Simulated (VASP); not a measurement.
The system is MnO.

```xyz
2
Lattice="0.0000 2.2239 2.2239 2.2239 0.0000 2.2239 2.2239 2.2239 0.0000" Properties=species:S:1:pos:R:3 pbc="T T T"
Mn    0.0000    0.0000    0.0000
O     2.2239    2.2239    2.2239
```

Base run:

- Program: VASP 6.6.1
- Functional: B3LYP5
- Potentials or basis: VASP PAW PBE potentials, release 64 (Mn_pv, O)
- Cutoff: 520 eV
- k mesh: 6 × 6 × 6
- Occupations: fermi-dirac, width 0.05 eV
- Spin: collinear spin, ferromagnetic start
- Starting moments: [4.0, 0.0] μB

Its results: band gap on the k mesh 1.89 eV (least direct gap 4.36 eV); pressure 6.0 GPa; net moment 5.00 μB per cell; site moments Mn +4.55; O +0.24 μB.

Task: The run is repeated on the same cell with these changes: functional from B3LYP5 to HSE06; share of exact exchange from 0.2 to 0.25. What comes out?

Result: Band gap on the k mesh 1.24 eV (least direct gap 4.04 eV); pressure 1.4 GPa; net moment 5.00 μB per cell; site moments Mn +4.58; O +0.20 μB.

Caveats: the PAW data sets were made with another functional, which shifts forces and pressure a little; a cell with one magnetic atom can't hold antiferromagnetic order, which such compounds often take; the cell stands under pressure (at least some runs).

A k mesh can miss the band edges.

Wall times with 2 atoms in the input: HSE06 single point, 9.8 min on 4 MPI ranks of Intel Xeon Platinum 8488C (Sapphire Rapids); B3LYP5 single point, 26 min on 4 MPI ranks of Intel Xeon Platinum 8259CL (Skylake/Cascade Lake). Launch command: `mpirun -np 4 vasp_std > vasp.out`. Each time covers all that its run computed. The hosts were shared, so the times are rough.
